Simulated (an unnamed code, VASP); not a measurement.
# One calculation of La2O3, two programs

```xyz
5
Lattice="3.9308 0.0000 0.0000 -1.9654 3.4042 0.0000 0.0000 0.0000 6.1120" Properties=species:S:1:pos:R:3 pbc="T T T"
La    0.0000    2.2694    1.5050
La    1.9654    1.1347    4.6070
O     0.0000    0.0000    0.0000
O     0.0000    2.2694    3.9477
O     1.9654    1.1347    2.1643
```

Alike in both runs: functional PBEsol; k mesh 8 × 8 × 5; occupations fermi-dirac, width 0.05 eV; non-collinear spin, spin-orbit coupling.

|  | VASP | unnamed code |
| --- | --- | --- |
| version | VASP 6.6.1 | unnamed code |
| potentials or method | VASP PAW PBE potentials, release 64 (La, O) | unnamed-code PAW |
| plane-wave cutoff (eV) | 520 | 420 |
| valence electrons in the cell | 40 | 40 |
| task | single point | band structure |

VASP gave:

| Item | Value |
| --- | --- |
| pressure (GPa) | -3.2 |
| traceless stress, the component that is largest in VASP (GPa) | 0.26 |
| rms of the force components (eV/Å) | 0.037 |

Question: Estimate the unnamed code's values.

Answer: Pressure (GPa): -3.0; traceless stress, the component that is largest in VASP (GPa): 0.25; rms of the force components (eV/Å): 0.035.

VASP's potentials were made for PBE, not for PBEsol. Atom by atom the forces differ by 0.002 eV/Å (rms over components).

Cost of the runs:

- unnamed code: 91 s of wall time on 1 thread of an Intel Xeon at 2.3 GHz, started by `dft run input.yaml --threads 1 --pin off --max-ram 3584MiB --backend cpu --events-out ev --progress --plain --runs-dir out`.

Each run was timed once on a host shared with other jobs, which can slow it. A run may also have computed things that aren't shown. The unnamed code was a development build. These times show the scale of the cost.
